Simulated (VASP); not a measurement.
# PtSe (Immm) in VASP: a series of runs

Runs on PtSe. Level: PBE. Tasks: single point.

Everything below comes from runs of VASP 6.6.1. Logs are shortened: lines on timing, memory, paths and dates and some standing lists are left out, and cuts for length are marked.

## (1) The cell of the first run

The structure is orthorhombic, space group Immm (No. 71). Conventional cell: a = 3.918 Å, b = 3.997 Å, c = 5.597 Å, α = 90.00°, β = 90.00°, γ = 90.00°. Pt (site symmetry mmm) has 6 Se at 2.80 Å within 3.7 Å. Se (site symmetry mmm) has 6 Pt at 2.80 Å within 3.7 Å.

## (2) Single point, PBE

Input file INCAR:

```
PREC = Accurate
ENCUT = 500
EDIFF = 1E-6
ISMEAR = -1
SIGMA = 0.05
LREAL = False
LASPH = True
NELM = 120
ALGO = Normal
ISIF = 2
LWAVE = False
LCHARG = False
GGA = PE
NBANDS = 15
GGA_COMPAT = False
```

Input file KPOINTS:

```
regular mesh
0
Gamma
  7 7 7
```

Input file POSCAR:

```
PtSe
1.0
    0.0279841113      2.7984111300      2.7984111300
    2.7984111300      0.0279841113      2.7984111300
    2.8263952413      2.8263952413      0.0000000000
Pt Se
1 1
Direct
    0.5000000000      0.5000000000      0.5000000000
    0.0000000000      0.0000000000      0.0000000000
```

Potentials or basis: VASP PAW PBE potentials, release 64 (Pt, Se).

Command:

```console
$ cat potpaw_PBE.64/Pt/POTCAR potpaw_PBE.64/Se/POTCAR > POTCAR
$ mpirun -np 1 vasp_std > vasp.out
```

OUTCAR:

```text
PREC = Accurate
   ENCUT = 500
   EDIFF = 1E-6
   ISMEAR = -1
   LREAL = False
   LASPH = True
   NELM = 120
   ISIF = 2
   GGA = PE

 ion  position               nearest neighbor table
   1  0.500  0.500  0.500-   2 2.80   2 2.80   2 2.80   2 2.80   2 2.80   2 2.80
   2  0.000  0.000  0.000-   1 2.80   1 2.80   1 2.80   1 2.80   1 2.80   1 2.80

  LATTYP: Found a body centered orthorhombic cell.
 ALAT       =     3.9179754634
 B/A-ratio  =     1.0202020202
 C/A-ratio  =     1.4284985479

  Lattice vectors:

 A1 = (   2.7984111300,   0.0279841113,  -2.7984111300)
 A2 = (  -2.7984111300,  -0.0279841113,  -2.7984111300)
 A3 = (   0.0279841113,   2.7984111300,   2.7984111300)

Analysis of symmetry for initial positions (statically):
=====================================================================
 Subroutine PRICEL returns:
 Original cell was already a primitive cell.

 Routine SETGRP: Setting up the symmetry group for a
 body centered orthorhombic supercell.

 Subroutine GETGRP returns: Found  8 space group operations
 (whereof  8 operations were pure point group operations)
 out of a pool of  8 trial point group operations.

The static configuration has the point symmetry D_2h.

Analysis of symmetry for dynamics (positions and initial velocities):
=====================================================================
 Subroutine PRICEL returns:
 Original cell was already a primitive cell.

 Routine SETGRP: Setting up the symmetry group for a
 body centered orthorhombic supercell.

 Subroutine GETGRP returns: Found  8 space group operations
 (whereof  8 operations were pure point group operations)
 out of a pool of  8 trial point group operations.

The dynamic configuration has the point symmetry D_2h.

 Subroutine INISYM returns: Found  8 space group operations
 (whereof  8 operations are pure point group operations),
 and found     1 'primitive' translations

----------------------------------------------------------------------------------------

                                     Primitive cell

  volume of cell :      43.8249

  direct lattice vectors                    reciprocal lattice vectors
     0.027984111  2.798411130  2.798411130    -0.180477593  0.180477593  0.178672817
     2.798411130  0.027984111  2.798411130     0.180477593 -0.180477593  0.178672817
     2.826395241  2.826395241  0.000000000     0.176903779  0.176903779 -0.178672817

  length of vectors
     3.957649911  3.957649911  3.997126483     0.311557858  0.311557858  0.307431081
[... 91 lines left out ...]
   PSTRESS=    0.0 pullay stress
   NELECT =      16.0000    total number of electrons
   NUPDOWN=      -1.0000    fix difference up-down
   EMIN   =  10.00;   EMAX   =-10.00  energy-range for DOS
   EFERMI =   0.00;   METHOD = LEGACY
   ISMEAR =    -1;   SIGMA  =   0.05  broadening in eV -4-tet -1-fermi 0-gaus
   EFERMI_NEDOS =   21; number of points for ismear=-14 and -15
   IALGO  =     38    algorithm
   IMIX   =      4    mixing-type and parameters
     AMIX     =   0.40;   BMIX     =  1.00
     AMIX_MAG =   1.60;   BMIX_MAG =  1.00
  volume/ion in A,a.u.               =      21.91       147.87
  Fermi-wavevector in a.u.,A,eV,Ry     =   1.170059  2.211091 18.626896  1.369038
  Thomas-Fermi vector in A             =   2.306523
   LORBIT       =      0    0 simple, 1 ext, 2 COOP (PROOUT), +10 PAW based schemes
   GGA     = PE    functional components
   LHFCALC =     F    Hartree Fock is set to
   AEXX    =    0.0000 exact exchange contribution
   IVDW    =     0    specifies the selected vdW correction
   LEPSILON=     F    determine dielectric tensor
   LRPA    =     F    only Hartree local field effects (RPA)
 non-spin polarized calculation
  energy-cutoff  :      500.00
  volume of cell :       43.82
 maximum number of plane-waves:      1128
 NGX is ok and might be reduce to    30

 number of electron      16.0000000 magnetization

 Free energy of the ion-electron system (eV)
  ---------------------------------------------------
  ext. energy  EPLUGINS =         0.00000000
  ---------------------------------------------------
  free energy    TOTEN  =        -9.28702623 eV

  energy without entropy =       -9.27741086  energy(sigma->0) =       -9.28221854

 E-fermi :   5.0848     XC(G=0): -10.6104

 val. band max:        5.0139334385   @ k =   0.2857   0.2857   0.1429
 cond. band min:       5.1785395050   @ k =   0.1429   0.1429   0.4286
 fundamental gap:      0.1646060664
 Fermi energy:         5.0848411069

 k-point     1 :       0.0000    0.0000    0.0000
  band No.  band energies     occupation
      1      -8.7591      2.00000
      2       2.8560      2.00000
      3       2.8596      2.00000
      4       2.8694      2.00000
      5       2.9047      2.00000
      6       2.9400      2.00000
      7       3.9624      2.00000
      8       4.0275      2.00000
      9       4.0969      2.00000
     10       5.6947      0.00001
     11      15.4407      0.00000
     12      15.9295      0.00000
     13      16.0331      0.00000
     14      16.1538      0.00000
[... 401 lines left out ...]
      2       0.4399      2.00000
      3       1.7426      2.00000
      4       1.9848      2.00000
      5       2.9498      2.00000
      6       3.3114      2.00000
      7       3.7744      2.00000
      8       5.0139      1.61010
      9       5.6006      0.00007
     10       9.3518      0.00000
     11      11.5058      0.00000
     12      13.3792      0.00000
     13      14.3177      0.00000
     14      15.6802      0.00000
     15      18.2036      0.00000

 [... further k-points ...]

------------------------ aborting loop because EDIFF is reached ----------------------------------------

  FORCE on cell =-STRESS in cart. coord.  units (eV):
  Direction    XX          YY          ZZ          XY          YZ          ZX
  --------------------------------------------------------------------------------------
  -------------------------------------------------------------------------------------
  Total       -4.0008155     -4.0008155     -4.0033250     -0.1026504      0.0000000      0.0000000
  in kB     -146.2641827   -146.2641827   -146.3559249     -3.7527547      0.0000000      0.0000000
  external PRESSURE =    -146.2947634 kB  Pullay stress =       0.0000000 kB

 VOLUME and BASIS-vectors are now :
 -----------------------------------------------------------------------------
  energy-cutoff  :      500.00
  volume of cell :       43.82
      direct lattice vectors                 reciprocal lattice vectors
     0.027984111  2.798411130  2.798411130    -0.180477593  0.180477593  0.178672817
     2.798411130  0.027984111  2.798411130     0.180477593 -0.180477593  0.178672817
     2.826395241  2.826395241  0.000000000     0.176903779  0.176903779 -0.178672817

 POSITION                                       TOTAL-FORCE (eV/Angst)
 -----------------------------------------------------------------------------------
      2.82640      2.82640      2.79841        -0.000000      0.000000     -0.000000
      0.00000      0.00000      0.00000         0.000000     -0.000000      0.000000
 -----------------------------------------------------------------------------------
    total drift:                                0.000000     -0.000000      0.000000

  FREE ENERGIE OF THE ION-ELECTRON SYSTEM (eV)
  ---------------------------------------------------
  free  energy   TOTEN  =        -9.2870262339 eV

  energy  without entropy=       -9.2774108554  energy(sigma->0) =       -9.28221854
```

OSZICAR:

```text
N       E                     dE             d eps       ncg     rms          rms(c)
DAV:   1     0.623779320514E+02    0.62378E+02   -0.71486E+03  1920   0.922E+02
DAV:   2    -0.757477661826E+01   -0.69953E+02   -0.62269E+02  2396   0.180E+02
DAV:   3    -0.945376594298E+01   -0.18790E+01   -0.18636E+01  2312   0.280E+01
DAV:   4    -0.946271681233E+01   -0.89509E-02   -0.89501E-02  2459   0.225E+00
DAV:   5    -0.946282660911E+01   -0.10980E-03   -0.10980E-03  2389   0.261E-01    0.602E+00
DAV:   6    -0.931084109325E+01    0.15199E+00   -0.68009E-01  2144   0.684E+00    0.377E+00
DAV:   7    -0.928778496576E+01    0.23056E-01   -0.63969E-02  2081   0.231E+00    0.216E+00
DAV:   8    -0.928717520056E+01    0.60977E-03   -0.23414E-02  2354   0.116E+00    0.377E-01
DAV:   9    -0.928705076045E+01    0.12444E-03   -0.10451E-03  2361   0.209E-01    0.535E-02
DAV:  10    -0.928702119782E+01    0.29563E-04   -0.14123E-04  2522   0.102E-01    0.151E-02
DAV:  11    -0.928702652240E+01   -0.53246E-05   -0.69936E-06  2200   0.204E-02    0.564E-03
DAV:  12    -0.928702623388E+01    0.28851E-06   -0.11995E-07  1702   0.241E-03
   1 F= -.92870262E+01 E0= -.92822185E+01  d E =-.961538E-02
```

Run time: 23 s. Hardware: 1 thread of Intel Xeon 8481C, shared host; peak memory 0.19 GiB.

What came out:

```yaml
Free_energy: -9.2870 eV
Pressure: -14.6 GPa
Band_gap_on_the_k_mesh: zero (bands 8 and 9 overlap by 3.14 eV)
```

Caveat: the cell stands under tension; spin-orbit coupling is left out, which moves the levels of the heavy elements.

## (3) Single point, PBE

Input file INCAR:

```
SYSTEM = PtSe
PREC     = Accurate       ! precision mode
ENCUT    = 500            ! plane-wave cutoff, eV
EDIFF    = 1E-6           ! SCF threshold, eV
ISMEAR   = -1             ! smearing method
SIGMA    = 0.05           ! smearing width, eV
LREAL    = .FALSE.        ! projectors in reciprocal space
LASPH    = .TRUE.         ! aspherical terms in the spheres
NELM     = 120            ! most SCF steps
ALGO     = Normal         ! electronic algorithm
ISIF     = 2              ! what is computed and relaxed
LWAVE    = .FALSE.        ! write WAVECAR
LCHARG   = .FALSE.        ! write CHGCAR
GGA      = PE             ! functional
NBANDS   = 15             ! bands
GGA_COMPAT= .FALSE.
```

Input file KPOINTS:

```
regular mesh
0
G
  7 7 7
  0 0 0
```

Input file POSCAR:

```
PtSe
1.0
    0.0559682226      2.7984111300      2.7984111300
    2.7984111300      0.0559682226      2.7984111300
    2.8543793526      2.8543793526      0.0000000000
Pt Se
1 1
Direct
    0.5000000000      0.5000000000      0.5000000000
    0.0000000000      0.0000000000      0.0000000000
```

Potentials or basis: VASP PAW PBE potentials, release 64 (Pt, Se).

Command:

```console
$ cat potpaw_PBE.64/Pt/POTCAR potpaw_PBE.64/Se/POTCAR > POTCAR
$ mpirun -np 1 vasp_std > vasp.out
```

OUTCAR:

```text
SYSTEM = PtSe
   PREC = Accurate
   ENCUT = 500
   EDIFF = 1E-6
   ISMEAR = -1
   LREAL = .FALSE.
   LASPH = .TRUE.
   NELM = 120
   ISIF = 2
   GGA = PE

 ion  position               nearest neighbor table
   1  0.500  0.500  0.500-   2 2.80   2 2.80   2 2.80   2 2.80   2 2.80   2 2.80
   2  0.000  0.000  0.000-   1 2.80   1 2.80   1 2.80   1 2.80   1 2.80   1 2.80

  LATTYP: Found a body centered orthorhombic cell.
 ALAT       =     3.8783999537
 B/A-ratio  =     1.0408163265
 C/A-ratio  =     1.4430750636

  Lattice vectors:

 A1 = (   2.7984111300,   0.0559682226,  -2.7984111300)
 A2 = (  -2.7984111300,  -0.0559682226,  -2.7984111300)
 A3 = (   0.0559682226,   2.7984111300,   2.7984111300)

Analysis of symmetry for initial positions (statically):
=====================================================================
 Subroutine PRICEL returns:
 Original cell was already a primitive cell.

 Routine SETGRP: Setting up the symmetry group for a
 body centered orthorhombic supercell.

 Subroutine GETGRP returns: Found  8 space group operations
 (whereof  8 operations were pure point group operations)
 out of a pool of  8 trial point group operations.
[... 177 lines left out ...]
      6       2.9803      2.00000
      7       3.9007      2.00000
      8       4.0265      2.00000
      9       4.1696      2.00000
     10       5.6958      0.00001
     11      15.4402      0.00000
     12      15.8254      0.00000
     13      16.0159      0.00000
     14      16.2743      0.00000
[... 401 lines left out ...]
      2       0.4285      2.00000
      3       1.7187      2.00000
      4       2.0403      2.00000
      5       2.9411      2.00000
      6       3.3314      2.00000
      7       3.7655      2.00000
      8       5.0550      1.33694
      9       5.5752      0.00012
     10       9.3520      0.00000
     11      11.4768      0.00000
     12      13.3892      0.00000
     13      14.4038      0.00000
     14      15.6464      0.00000
     15      18.1816      0.00000

 [... further k-points ...]

------------------------ aborting loop because EDIFF is reached ----------------------------------------

  FORCE on cell =-STRESS in cart. coord.  units (eV):
  Direction    XX          YY          ZZ          XY          YZ          ZX
  --------------------------------------------------------------------------------------
  -------------------------------------------------------------------------------------
  Total       -3.9977613     -3.9977613     -4.0076431     -0.2021404      0.0000000      0.0000000
  in kB     -146.1963881   -146.1963881   -146.5577594     -7.3921879      0.0000000      0.0000000
  external PRESSURE =    -146.3168452 kB  Pullay stress =       0.0000000 kB

 VOLUME and BASIS-vectors are now :
 -----------------------------------------------------------------------------
  energy-cutoff  :      500.00
  volume of cell :       43.81
      direct lattice vectors                 reciprocal lattice vectors
     0.055968223  2.798411130  2.798411130    -0.182319201  0.182319201  0.178672817
     2.798411130  0.055968223  2.798411130     0.182319201 -0.182319201  0.178672817
     2.854379353  2.854379353  0.000000000     0.175169429  0.175169429 -0.178672817

 POSITION                                       TOTAL-FORCE (eV/Angst)
 -----------------------------------------------------------------------------------
      2.85438      2.85438      2.79841         0.000000      0.000000     -0.000000
      0.00000      0.00000      0.00000        -0.000000     -0.000000      0.000000
 -----------------------------------------------------------------------------------
    total drift:                                0.000000     -0.000000      0.000000

  FREE ENERGIE OF THE ION-ELECTRON SYSTEM (eV)
  ---------------------------------------------------
  free  energy   TOTEN  =        -9.2851677137 eV

  energy  without entropy=       -9.2752899277  energy(sigma->0) =       -9.28022882
```

Run time: 28 s. Hardware: 1 thread of Intel Xeon 8481C, shared host; peak memory 0.2 GiB.

Results:

* Free energy: -9.2852 eV
* Pressure: -14.6 GPa
* Band gap on the k mesh: zero (bands 8 and 9 overlap by 3.07 eV)

Caveat: the cell stands under tension; spin-orbit coupling is left out, which moves the levels of the heavy elements.

(Part 1 of 2 ends here.)

The gap in the log of VASP goes by the Fermi energy; the results here count the filled bands.